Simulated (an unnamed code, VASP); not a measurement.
**MnO: VASP beside the unnamed code**

```
Mn O
1.0
     0.00000    2.22200    2.26644
     2.22200    0.00000    2.26644
     2.22200    2.22200    0.00000
Mn O
1 1
Direct
  0.00000 0.00000 0.00000
  0.50000 0.50000 0.50000
```

Change from the starting cell: zz strain of +2 %.

Alike in both runs: task single point; functional LDA; k mesh 16 × 16 × 16; occupations fermi-dirac, width 0.05 eV; collinear spin.

|  | VASP | unnamed code |
| --- | --- | --- |
| version | VASP 6.6.1 | unnamed code |
| potentials or method | VASP PAW LDA potentials, release 64 (Mn_pv, O), cutoff 520 eV | all-electron LAPW, scalar-relativistic |

The unnamed code gave:

| Property | Result |
| --- | --- |
| pressure (GPa) | -17.6 |
| traceless stress, the component that is largest in VASP (GPa) | 0.75 |
| net moment per atom (μB) | 2.33 |
| size of the moment on the site where the two differ most (μB) | 4.21 |

Problem. What did VASP give for the same quantities?

Solution. Pressure (GPa): -18.5; traceless stress, the component that is largest in VASP (GPa): 0.74; net moment per atom (μB): 2.30; size of the moment on the site where the two differ most (μB): 4.17.

LDA's correlation is that of Perdew and Zunger in VASP and of Perdew and Wang (1992) in the unnamed code. Site moments also hang on the region over which each program counts them. The unnamed code ran all-electron here, and VASP with PAW potentials.

Cost of the runs:

|  | VASP | unnamed code |
| --- | --- | --- |
| wall time | not given | 166 s |
| run on | 1 core | 1 thread |
| processor | AMD EPYC 7R43 (Zen 3) | Arm Neoverse V1 |
| launch command | `mpirun -np 1 vasp_std > vasp.out` | `dft run input.yaml --threads 1 --pin off --max-ram 3072MiB --backend cpu --events-out ev --progress --plain --runs-dir out` |

Each run was timed once on a host shared with other jobs, which can slow it. A time includes anything else that the run computed. The unnamed code was a development build. These times show the scale of the cost.
